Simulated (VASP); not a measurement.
Input of a VASP 6.6.1 run:

INCAR

```
ALGO = Normal ; EDIFF = 1E-6
ENCUT = 520 ; GGA = PS
GGA_COMPAT = False ; ISIF = 2
ISMEAR = -1 ; ISYM = 0
LASPH = True ; LCHARG = False
LREAL = Auto ; LWAVE = False
NBANDS = 166 ; NELECT = 256.0
NELM = 120 ; PREC = Accurate
SIGMA = 0.05
```

KPOINTS

```
Automatic mesh
0
Gamma
  1 1 1
  0.25 0.25 0.25
```

File POSCAR:

```
Si31SbC32
1.0
    8.7137060000      0.0000000000      0.0000000000
    0.0000000000      8.7137060000      0.0000000000
    0.0000000000      0.0000000000      8.7137060000
Si Sb C
31 1 32
Direct
    0.0000000000      0.0000000000      0.0000000000
    0.0000000000      0.0000000000      0.5000000000
    0.0000000000      0.5000000000      0.0000000000
    0.0000000000      0.5000000000      0.5000000000
    0.5000000000      0.0000000000      0.0000000000
    0.5000000000      0.0000000000      0.5000000000
    0.5000000000      0.5000000000      0.0000000000
    0.2500000000      0.2500000000      0.0000000000
    0.2500000000      0.2500000000      0.5000000000
    0.2500000000      0.7500000000      0.0000000000
    0.2500000000      0.7500000000      0.5000000000
    0.7500000000      0.2500000000      0.0000000000
    0.7500000000      0.2500000000      0.5000000000
    0.7500000000      0.7500000000      0.0000000000
    0.7500000000      0.7500000000      0.5000000000
    0.2500000000      0.0000000000      0.2500000000
    0.2500000000      0.0000000000      0.7500000000
    0.2500000000      0.5000000000      0.2500000000
    0.2500000000      0.5000000000      0.7500000000
    0.7500000000      0.0000000000      0.2500000000
    0.7500000000      0.0000000000      0.7500000000
    0.7500000000      0.5000000000      0.2500000000
    0.7500000000      0.5000000000      0.7500000000
    0.0000000000      0.2500000000      0.2500000000
    0.0000000000      0.2500000000      0.7500000000
    0.0000000000      0.7500000000      0.2500000000
    0.0000000000      0.7500000000      0.7500000000
    0.5000000000      0.2500000000      0.2500000000
    0.5000000000      0.2500000000      0.7500000000
    0.5000000000      0.7500000000      0.2500000000
    0.5000000000      0.7500000000      0.7500000000
    0.5000000000      0.5000000000      0.5000000000
    0.1250000000      0.1250000000      0.1250000000
    0.1250000000      0.1250000000      0.6250000000
    0.1250000000      0.6250000000      0.1250000000
    0.1250000000      0.6250000000      0.6250000000
    0.6250000000      0.1250000000      0.1250000000
    0.6250000000      0.1250000000      0.6250000000
    0.6250000000      0.6250000000      0.1250000000
    0.6250000000      0.6250000000      0.6250000000
    0.3750000000      0.3750000000      0.1250000000
    0.3750000000      0.3750000000      0.6250000000
    0.3750000000      0.8750000000      0.1250000000
    0.3750000000      0.8750000000      0.6250000000
    0.8750000000      0.3750000000      0.1250000000
    0.8750000000      0.3750000000      0.6250000000
    0.8750000000      0.8750000000      0.1250000000
    0.8750000000      0.8750000000      0.6250000000
    0.3750000000      0.1250000000      0.3750000000
    0.3750000000      0.1250000000      0.8750000000
    0.3750000000      0.6250000000      0.3750000000
    0.3750000000      0.6250000000      0.8750000000
    0.8750000000      0.1250000000      0.3750000000
    0.8750000000      0.1250000000      0.8750000000
    0.8750000000      0.6250000000      0.3750000000
    0.8750000000      0.6250000000      0.8750000000
    0.1250000000      0.3750000000      0.3750000000
    0.1250000000      0.3750000000      0.8750000000
    0.1250000000      0.8750000000      0.3750000000
    0.1250000000      0.8750000000      0.8750000000
    0.6250000000      0.3750000000      0.3750000000
    0.6250000000      0.3750000000      0.8750000000
    0.6250000000      0.8750000000      0.3750000000
    0.6250000000      0.8750000000      0.8750000000
```

Potentials or basis: VASP PAW PBE potentials, release 64 (Si, Sb, C).

Command:

```console
$ cat potpaw_PBE.64/Si/POTCAR potpaw_PBE.64/Sb/POTCAR potpaw_PBE.64/C/POTCAR > POTCAR
$ mpirun -np 1 vasp_std > vasp.out
```

Question: Estimate the largest force.

Answer: 5.529 eV/Å.

Forces in eV/Å, atoms in the order of the input:
```
Si   0.000  0.000  0.000
Si   0.000  0.000  0.000
Si   0.000  0.000  0.000
Si   0.000  0.000  0.000
Si   0.000  0.000  0.000
Si   0.000  0.000  0.000
Si   0.000  0.000  0.000
Si  -0.117 -0.117  0.025
Si  -0.551 -0.551 -0.132
Si  -0.117  0.117 -0.025
Si  -0.551  0.551  0.132
Si   0.117 -0.117 -0.025
Si   0.551 -0.551  0.132
Si   0.117  0.117  0.025
Si   0.551  0.551 -0.132
Si  -0.117  0.025 -0.117
Si  -0.117 -0.025  0.117
Si  -0.551 -0.132 -0.551
Si  -0.551  0.132  0.551
Si   0.117 -0.025 -0.117
Si   0.117  0.025  0.117
Si   0.551  0.132 -0.551
Si   0.551 -0.132  0.551
Si   0.025 -0.117 -0.117
Si  -0.025 -0.117  0.117
Si  -0.025  0.117 -0.117
Si   0.025  0.117  0.117
Si  -0.132 -0.551 -0.551
Si   0.132 -0.551  0.551
Si   0.132  0.551 -0.551
Si  -0.132  0.551  0.551
Sb   0.000  0.000  0.000
C    0.039  0.039  0.039
C    0.114  0.114 -0.015
C    0.114 -0.015  0.114
C    0.223 -0.142 -0.142
C   -0.015  0.114  0.114
C   -0.142  0.223 -0.142
C   -0.142 -0.142  0.223
C    3.192  3.192  3.192
C    0.142  0.142  0.224
C   -3.192 -3.192  3.192
C    0.015 -0.114  0.114
C    0.142 -0.223 -0.142
C   -0.114  0.015  0.114
C   -0.223  0.142 -0.142
C   -0.039 -0.039  0.039
C   -0.114 -0.114 -0.015
C    0.142  0.224  0.142
C    0.015  0.114 -0.114
C   -3.192  3.192 -3.192
C    0.142 -0.142 -0.223
C   -0.114  0.114  0.015
C   -0.039  0.039 -0.039
C   -0.224 -0.142  0.142
C   -0.114 -0.015 -0.114
C    0.224  0.142  0.142
C    0.114  0.015 -0.114
C    0.114 -0.114  0.015
C    0.039 -0.039 -0.039
C    3.192 -3.192 -3.192
C   -0.142  0.142 -0.223
C   -0.142 -0.224  0.142
C   -0.015 -0.114 -0.114
```

Caveat: the cell carries a net charge on a neutralising background, which shifts energy and pressure; the PAW data sets were made with another functional, which shifts forces and pressure a little.

Run time: the PBEsol single point behind this (64 atoms in its input) took 12 min of wall time on one MPI rank of Intel Xeon 8481C. The host was shared, so the time is rough.
